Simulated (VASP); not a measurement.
Wanted: the native input for a VASP 6.6.1 run.

```yaml
Task: single point
Functional: LDA
Potentials_or_basis: VASP PAW LDA potentials, release 64 (Ba_sv, Zr_sv, O)
Cutoff: 600 eV
k_mesh: 6 × 6 × 6
Occupations: gaussian, width 0.02 eV
Spin: no spin polarisation
Dipole_correction: no
Further_INCAR_settings: ALGO = Normal; EDIFF = 1e-06; NBANDS = 28
```

The structure of BaZrO3 lies in POSCAR:

```
BaZrO3
1.0
    4.1475222560      0.0000000000      0.0000000000
    0.0000000000      4.1475222560      0.0000000000
    0.0000000000      0.0000000000      4.1475222560
Ba Zr O
1 1 3
Direct
    0.0000000000      0.0000000000      0.0000000000
    0.5000000000      0.5000000000      0.5000000000
    0.5000000000      0.5000000000      0.0000000000
    0.0000000000      0.5000000000      0.5000000000
    0.5000000000      0.0000000000      0.5000000000
```

These files were run (other wordings do the same):

INCAR

```
PREC = Accurate ; ENCUT = 600
EDIFF = 1E-6 ; ISMEAR = 0
SIGMA = 0.02 ; LREAL = F
LASPH = T ; NELM = 120
ALGO = Normal ; ISIF = 2
LWAVE = F ; LCHARG = T
GGA = CA ; LELF = T
LVHAR = T ; NBANDS = 28
GGA_COMPAT = F
```

KPOINTS

```
Automatic mesh
0
Gamma
  6 6 6
```

Potentials or basis: VASP PAW LDA potentials, release 64 (Ba_sv, Zr_sv, O).

The run is started by

```bash
$ cat potpaw_LDA.64/Ba_sv/POTCAR potpaw_LDA.64/Zr_sv/POTCAR potpaw_LDA.64/O/POTCAR > POTCAR
$ mpirun -np 1 vasp_std > vasp.out
```

It gave:

```json
{
 "Pressure": "1.3 GPa",
 "Band gap on the k mesh": "3.13 eV (least direct gap 3.31 eV)"
}
```

Caveat: spin-orbit coupling is left out, which moves the levels of the heavy elements.

It took 55 s on 1 thread of Intel Xeon 8481C, with other jobs on the host, peak memory 0.2 GiB.
